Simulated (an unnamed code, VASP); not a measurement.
## Two plane-wave programs on BaTiO3

```xyz
5
Lattice="2.8941 1.7067 2.3563 -2.8321 1.5993 2.3563 -0.0620 -3.3060 2.3563" Properties=species:S:1:pos:R:3 pbc="T T T"
Ba    0.0000    0.0000    0.0350
Ti    0.0000    0.0000    3.6701
O    -0.0303   -1.6179    4.6055
O    -1.3860    0.7827    4.6055
O     1.4163    0.8352    4.6055
```

Change from the starting cell: strain +0.0375 x Voigt [0, 0, 0, 0, 0, 1], atoms carried along.

Alike in both runs: task single point; functional PBE; k mesh 6 × 6 × 6; occupations gaussian, width 0.05 eV; no spin polarisation.

|  | VASP | unnamed code |
| --- | --- | --- |
| version | VASP 6.6.1 | unnamed code |
| potentials or method | VASP PAW PBE potentials, release 64 (Ba_sv, Ti_sv, O) | scalar-relativistic, plane waves, PAW |
| plane-wave cutoff (eV) | 520 | 420 |
| valence electrons in the cell | 40 | 40 |

The unnamed code gave:

| Item | Value |
| --- | --- |
| gap on the k mesh at the Fermi level (eV) | 2.55 |
| least direct gap on the mesh (eV) | 3.00 |
| pressure (GPa) | 0.2 |
| traceless stress, the component that is largest in VASP (GPa) | -3.85 |
| rms of the force components (eV/Å) | 0.089 |

Task: Estimate VASP's values.

Result: gap on the k mesh at the Fermi level (eV): 2.51; least direct gap on the mesh (eV): 3.00; pressure (GPa): 1.8; traceless stress, the component that is largest in VASP (GPa): -3.97; rms of the force components (eV/Å): 0.101.

Atom by atom the forces differ by 0.036 eV/Å (rms over components).

Spin-orbit coupling is off throughout.

Time and hardware:

|  | VASP | unnamed code |
| --- | --- | --- |
| wall time | not given | 16 s |
| run on | 1 core | 1 thread |
| processor | Intel Xeon Platinum 8488C (Sapphire Rapids) | Arm Neoverse V2 |
| launch command | `mpirun -np 1 vasp_std > vasp.out` | `dft run input.yaml --threads 1 --pin off --max-ram 2560MiB --backend cpu --events-out ev --progress --plain --runs-dir out` |

Each run was timed once on a shared host, so it is rough. A run may also have computed things that aren't shown. The unnamed code was a development build. These times show the scale of the cost.
